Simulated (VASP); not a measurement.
# AlBSb3P2 (P4/mmm) in VASP: notebook, part 2 of 2

VASP 6.6.1.

### 3 Relaxation of cell and atoms, PBE

This run uses another cell than the first one, of 22.94 Å³/atom.

The input, INCAR:

```
SYSTEM = AlBSb3P2
PREC = Accurate
ENCUT = 500
EDIFF = 1E-7
ISMEAR = 0
SIGMA = 0.2
LREAL = .FALSE.
LASPH = .TRUE.
NELM = 120
ALGO = Normal
ISIF = 3
LWAVE = .FALSE.
LCHARG = .FALSE.
GGA = PE
IBRION = 2
NSW = 36
EDIFFG = -0.08
GGA_COMPAT = .FALSE.
NELMIN = 4
```

The input, KPOINTS:

```
Automatic mesh
0
G
  3 3 3
  0 0 0
```

The input, POSCAR:

```
AlBSb3P2
1.0
    5.2484250300      0.0000000000      0.0000000000
    0.0000000000      5.2484250300      0.0000000000
    0.0000000000      0.0000000000      5.8289362300
Al B Sb P
1 1 3 2
Direct
    0.0000000000      0.0000000000      0.0000000000
    0.5000000000      0.5000000000      0.5000000000
    0.0000000000      0.5000000000      0.0000000000
    0.5000000000      0.0000000000      0.0000000000
    0.5000000000      0.5000000000      0.0000000000
    0.0000000000      0.0000000000      0.2893773500
    0.0000000000      0.0000000000      0.7106226500
```

Potentials or basis: VASP PAW PBE potentials, release 64 (Al, B, Sb, P).

The run is started by

```sh
> cat potpaw_PBE.64/Al/POTCAR potpaw_PBE.64/B/POTCAR potpaw_PBE.64/Sb/POTCAR potpaw_PBE.64/P/POTCAR > POTCAR
> mpirun -np 1 vasp_std > vasp.out
```

OUTCAR:

```text
SYSTEM = AlBSb3P2
   PREC = Accurate
   ENCUT = 500
   EDIFF = 1E-7
   ISMEAR = 0
   LREAL = .FALSE.
   LASPH = .TRUE.
   NELM = 120
   ISIF = 3
   GGA = PE
   IBRION = 2
   NSW = 36
   EDIFFG = -0.08
   NELMIN = 4

 ion  position               nearest neighbor table
   1  0.000  0.000  0.000-   6 1.69   7 1.69   3 2.62   4 2.62   3 2.62   4 2.62
   2  0.500  0.500  0.500-   5 2.91   5 2.91
   3  0.000  0.500  0.000-   1 2.62   5 2.62   1 2.62   5 2.62   6 3.12   6 3.12   7 3.12   7 3.12
                             4 3.71   4 3.71   4 3.71   4 3.71
   4  0.500  0.000  0.000-   1 2.62   5 2.62   5 2.62   1 2.62   6 3.12   7 3.12   6 3.12   7 3.12
                             3 3.71   3 3.71   3 3.71   3 3.71
   5  0.500  0.500  0.000-   3 2.62   4 2.62   4 2.62   3 2.62   2 2.91   2 2.91
   6  0.000  0.000  0.289-   1 1.69   7 2.46   4 3.12   3 3.12   3 3.12   4 3.12
   7  0.000  0.000  0.711-   1 1.69   6 2.46   4 3.12   3 3.12   3 3.12   4 3.12

  LATTYP: Found a simple tetragonal cell.
 ALAT       =     5.2484250300
[... 437 lines left out ...]
--------------------------------------- Ionic step       12  -------------------------------------------

 number of electron      30.9999994 magnetization

------------------------ aborting loop because EDIFF is reached ----------------------------------------
[... 77 lines left out ...]
--------------------------------------- Ionic step       14  -------------------------------------------

 number of electron      30.9999995 magnetization

 Free energy of the ion-electron system (eV)
  ---------------------------------------------------
  ext. energy  EPLUGINS =         0.00000000
  ---------------------------------------------------
  free energy    TOTEN  =       -25.67571071 eV

  energy without entropy =      -25.58016068  energy(sigma->0) =      -25.62793570

 E-fermi :   3.1681     XC(G=0):  -8.0456

 val. band max:        3.1485049691   @ k =   0.3333   0.0000   0.0000
 cond. band min:       3.1980524476   @ k =   0.0000   0.0000   0.0000
 fundamental gap:      0.0495474786
 Fermi energy:         3.1680570303

 k-point     1 :       0.0000    0.0000    0.0000
  band No.  band energies     occupation
      1      -9.5981      2.00000
      2      -7.9182      2.00000
      3      -5.3108      2.00000
      4      -5.0408      2.00000
      5      -3.9810      2.00000
      6      -2.2070      2.00000
[... 155 lines left out ...]
  FREE ENERGIE OF THE ION-ELECTRON SYSTEM (eV)
  ---------------------------------------------------
  free  energy   TOTEN  =       -25.6757107077 eV

  energy  without entropy=      -25.5801606829  energy(sigma->0) =      -25.62793570

 reached required accuracy - stopping structural energy minimisation
```

OSZICAR:

```text
N       E                     dE             d eps       ncg     rms          rms(c)
DAV:   1     0.165589665088E+03    0.16559E+03   -0.10858E+04   228   0.125E+03
DAV:   2    -0.403748309037E+01   -0.16963E+03   -0.16475E+03   289   0.211E+02
DAV:   3    -0.172123931717E+02   -0.13175E+02   -0.12818E+02   303   0.623E+01
[... 267 lines left out ...]
DAV:   5    -0.256757096487E+02    0.14122E-04   -0.27882E-05   254   0.242E-02    0.154E-02
DAV:   6    -0.256757097832E+02   -0.13456E-06   -0.75303E-06   285   0.129E-02    0.655E-03
DAV:   7    -0.256757105034E+02   -0.72012E-06   -0.87479E-07   286   0.524E-03    0.183E-03
DAV:   8    -0.256757107027E+02   -0.19936E-06   -0.10027E-07   143   0.195E-03    0.785E-04
DAV:   9    -0.256757107077E+02   -0.49822E-08   -0.40852E-08   114   0.118E-03
  14 F= -.25675711E+02 E0= -.25627936E+02  d E =-.145163E-02
```

CONTCAR:

```text
AlBSb3P2
   1.00000000000000
     5.7960503442018254   -0.0000000000000000    0.0000000000000000
    -0.0000000000000000    5.7960503442018254    0.0000000000000000
    -0.0000000000000000   -0.0000000000000000    6.6665141004655082
  Al              B               Sb              P
     1     1     3     2
Direct
     0.0000000000000000    1.0000000000000000    0.0000000000000000
     0.5000000000000000    0.5000000000000000    0.5000000000000000
     0.0000000000000000    0.5000000000000000    0.0000000000000000
     0.5000000000000000    1.0000000000000000    0.0000000000000000
     0.5000000000000000    0.5000000000000000    0.0000000000000000
     0.0000000000000000    0.0000000000000000    0.3549236645778152
     0.0000000000000000    0.0000000000000000    0.6450763354221849

  0.00000000E+00  0.00000000E+00  0.00000000E+00
  0.00000000E+00  0.00000000E+00  0.00000000E+00
  0.00000000E+00  0.00000000E+00  0.00000000E+00
  0.00000000E+00  0.00000000E+00  0.00000000E+00
  0.00000000E+00  0.00000000E+00  0.00000000E+00
  0.00000000E+00  0.00000000E+00  0.00000000E+00
  0.00000000E+00  0.00000000E+00  0.00000000E+00
```

Wall time 9.4 min (1 thread of Intel Xeon (Emerald Rapids), shared host); peak memory 0.29 GiB.

Results:

- Free energy: -25.6757 eV
- Relaxed volume: 31.99 Å³/atom
- Relaxed cell: a = 5.796 Å, b = 5.796 Å, c = 6.667 Å, α = 90.00°, β = 90.00°, γ = 90.00°
- Space group after relaxing (to 0.1 Å): P4/mmm (No. 123)
- Pressure after relaxing: -0.1 GPa
- Largest force after relaxing: 0.036 eV/Å
- Band gap on the k mesh: zero (an odd number of electrons rules out a gap without spin polarisation)

Forces in eV/Å, atoms in the order of the input:
```
Al   0.000  0.000  0.000
B    0.000  0.000  0.000
Sb   0.000  0.000  0.000
Sb   0.000  0.000  0.000
Sb   0.000  0.000  0.000
P    0.000  0.000 -0.036
P    0.000  0.000  0.036
```

Final structure:
```yaml
crystal:
  lattice:
    - [5.79605, 0.00000, 0.00000]
    - [0.00000, 5.79605, 0.00000]
    - [0.00000, 0.00000, 6.66651]
  atoms:
    - { symbol: Al, position: [0.00000, 0.00000, 0.00000] }
    - { symbol: B, position: [0.50000, 0.50000, 0.50000] }
    - { symbol: Sb, position: [0.00000, 0.50000, 0.00000] }
    - { symbol: Sb, position: [0.50000, 0.00000, 0.00000] }
    - { symbol: Sb, position: [0.50000, 0.50000, 0.00000] }
    - { symbol: P, position: [0.00000, 0.00000, 0.35492] }
    - { symbol: P, position: [0.00000, 0.00000, 0.64508] }
```

Levels at points of the mesh, in eV from the Fermi level:
```tsv
k point	band 12	band 13	band 14	band 15	band 16	band 17	band 18	band 19
(0.00, 0.00, 0.00)	-2.68	-1.18	-1.18	0.03	0.07	0.07	0.62	0.74
```

Caveat: the k points lie up to 0.36 Å⁻¹ apart in the final cell, too coarse for converged energies and pressures of a metal; the volume moved by over 15 % at a fixed basis, so the end points are rough; spin-orbit coupling is left out, which moves the levels of the heavy elements; an odd number of electrons without spin polarisation forces a metal; a magnetic or distorted state may lie lower; the relaxation stopped at a loose force limit of 0.08 eV/Å, so its end isn't a converged minimum.

### 4 Single point, PBE

This run uses another cell than the first one, of 21.98 Å³/atom.

The input, INCAR:

```
SYSTEM = AlBSb3P2
ALGO = Normal ; EDIFF = 1E-6
ENCUT = 500 ; GGA = PE
GGA_COMPAT = .FALSE. ; ISIF = 2
ISMEAR = 0 ; LASPH = .TRUE.
LCHARG = .TRUE. ; LELF = .TRUE.
LREAL = .FALSE. ; LVHAR = .TRUE.
LWAVE = .FALSE. ; NBANDS = 24
NELM = 120 ; PREC = Accurate
SIGMA = 0.2
```

The input, KPOINTS:

```
k-points
0
G
  4 4 2
  0 0 0
```

The input, POSCAR:

```
AlBSb3P2
1.0
    3.8841438314      0.0000000000      0.0000000000
    0.0000000000      3.8841438314      0.0000000000
    0.0000000000      0.0000000000     10.1962289711
Al B Sb P
1 1 3 2
Direct
    0.5000000000      0.5000000000      0.0000000000
    0.0000000000      0.0000000000      0.5000000000
    0.0000000000      0.0000000000      0.2704623981
    0.0000000000      0.0000000000      0.7295376019
    0.5000000000      0.5000000000      0.5000000000
    0.5000000000      0.5000000000      0.7625742531
    0.5000000000      0.5000000000      0.2374257469
```

Potentials or basis: VASP PAW PBE potentials, release 64 (Al, B, Sb, P).

The run is started by

```sh
> cat potpaw_PBE.64/Al/POTCAR potpaw_PBE.64/B/POTCAR potpaw_PBE.64/Sb/POTCAR potpaw_PBE.64/P/POTCAR > POTCAR
> mpirun -np 1 vasp_std > vasp.out
```

OUTCAR:

```text
SYSTEM = AlBSb3P2
   EDIFF = 1E-6
   ENCUT = 500
   GGA = PE
   ISIF = 2
   ISMEAR = 0
   LASPH = .TRUE.
   LREAL = .FALSE.
   NELM = 120
   PREC = Accurate

 ion  position               nearest neighbor table
   1  0.500  0.500  0.000-   6 2.42   7 2.42
   2  0.000  0.000  0.500-   3 2.34   4 2.34   5 2.75   5 2.75   5 2.75   5 2.75
   3  0.000  0.000  0.270-   2 2.34   7 2.77   7 2.77   7 2.77   7 2.77   5 3.61   5 3.61   5 3.61
                             5 3.61
   4  0.000  0.000  0.730-   2 2.34   6 2.77   6 2.77   6 2.77   6 2.77   5 3.61   5 3.61   5 3.61
                             5 3.61
   5  0.500  0.500  0.500-   6 2.68   7 2.68   2 2.75   2 2.75   2 2.75   2 2.75   3 3.61   4 3.61
                             4 3.61   3 3.61   4 3.61   3 3.61   3 3.61   4 3.61
   6  0.500  0.500  0.763-   1 2.42   5 2.68   4 2.77   4 2.77   4 2.77   4 2.77
   7  0.500  0.500  0.237-   1 2.42   5 2.68   3 2.77   3 2.77   3 2.77   3 2.77

  LATTYP: Found a simple tetragonal cell.
 ALAT       =     3.8841438314
 C/A-ratio  =     2.6250904739

  Lattice vectors:

 A1 = (   3.8841438314,   0.0000000000,   0.0000000000)
 A2 = (   0.0000000000,   3.8841438314,   0.0000000000)
 A3 = (   0.0000000000,   0.0000000000,  10.1962289711)
[... 177 lines left out ...]
 Fermi energy:         7.0791380269

 k-point     1 :       0.0000    0.0000    0.0000
  band No.  band energies     occupation
      1      -6.8281      2.00000
      2      -6.1915      2.00000
      3      -3.5578      2.00000
      4      -0.0579      2.00000
      5       0.1300      2.00000
      6       1.5243      2.00000
[... 313 lines left out ...]
     23      11.2990      0.00000
     24      11.2990      0.00000

------------------------ aborting loop because EDIFF is reached ----------------------------------------

  FORCE on cell =-STRESS in cart. coord.  units (eV):
  Direction    XX          YY          ZZ          XY          YZ          ZX
  --------------------------------------------------------------------------------------
  -------------------------------------------------------------------------------------
  Total       -0.0932249     -0.0932249      0.1802379      0.0000000      0.0000000      0.0000000
  in kB       -0.9709841     -0.9709841      1.8772688      0.0000000      0.0000000      0.0000000
  external PRESSURE =      -0.0215665 kB  Pullay stress =       0.0000000 kB

 VOLUME and BASIS-vectors are now :
 -----------------------------------------------------------------------------
  energy-cutoff  :      500.00
  volume of cell :      153.83
      direct lattice vectors                 reciprocal lattice vectors
     3.884143831  0.000000000  0.000000000     0.257456995  0.000000000  0.000000000
     0.000000000  3.884143831  0.000000000     0.000000000  0.257456995  0.000000000
     0.000000000  0.000000000 10.196228971     0.000000000  0.000000000  0.098075475

 POSITION                                       TOTAL-FORCE (eV/Angst)
 -----------------------------------------------------------------------------------
      1.94207      1.94207      0.00000        -0.000000      0.000000      0.000000
      0.00000      0.00000      5.09811        -0.000000      0.000000      0.000000
      0.00000      0.00000      2.75770        -0.000000      0.000000     -0.026039
      0.00000      0.00000      7.43853        -0.000000      0.000000      0.026039
      1.94207      1.94207      5.09811        -0.000000      0.000000      0.000000
      1.94207      1.94207      7.77538         0.000000     -0.000000      0.000727
      1.94207      1.94207      2.42085        -0.000000     -0.000000     -0.000727
 -----------------------------------------------------------------------------------
    total drift:                               -0.000000      0.000000      0.000000

  FREE ENERGIE OF THE ION-ELECTRON SYSTEM (eV)
  ---------------------------------------------------
  free  energy   TOTEN  =       -30.2461738215 eV

  energy  without entropy=      -30.1665954737  energy(sigma->0) =      -30.20638465
```

Wall time 37 s (1 thread of Intel Xeon 8481C, shared host); peak memory 0.26 GiB.

What came out:

* Free energy: -30.2462 eV
* Pressure: 0.0 GPa
* Largest force: 0.026 eV/Å
* Band gap on the k mesh: zero (an odd number of electrons rules out a gap without spin polarisation)

Forces on the atoms (eV/Å):
```
Al   0.000  0.000  0.000
B    0.000  0.000  0.000
Sb   0.000  0.000 -0.026
Sb   0.000  0.000  0.026
Sb   0.000  0.000  0.000
P    0.000  0.000  0.001
P    0.000  0.000 -0.001
```

Caveat: the k points lie up to 0.40 Å⁻¹ apart, too coarse for converged energies and pressures of a metal; spin-orbit coupling is left out, which moves the levels of the heavy elements; an odd number of electrons without spin polarisation forces a metal; a magnetic or distorted state may lie lower.

### 5 Overview

```csv
task,cell,k mesh,gap on the mesh (eV),pressure (GPa),largest force (eV/Å)
single point,"a = 5.774, b = 5.774, c = 6.619 Å, 7 atoms, atomic positions A",3 × 3 × 3,none,0.4,0.06
relaxation of cell and atoms,"relaxed from a = 5.248, b = 5.248, c = 5.829 Å, 7 atoms, atomic positions B",3 × 3 × 3,none,-0.1,0.04
single point,"a = 3.884, b = 3.884, c = 10.196 Å, 7 atoms, atomic positions C",4 × 4 × 2,none,0.0,0.03
```

Alike in all rows: level PBE; potentials or basis VASP PAW PBE potentials, release 64 (Al, B, Sb, P); no spin polarisation; cutoff (eV) 500; smearing gaussian 0.2 eV.

Caveats: all runs use coarse meshes; spin-orbit coupling is left out, which moves the levels of the heavy elements; an odd number of electrons without spin polarisation forces a metal; a magnetic or distorted state may lie lower; the volume moved by over 15 % at a fixed basis, so the end points are rough (at least some runs); the relaxation stopped at a loose force limit of 0.08 eV/Å, so its end isn't a converged minimum (at least some runs).

Absolute energies hang on the potentials; compare differences alone.

The gap in the log of VASP goes by the Fermi energy; the results here count the filled bands.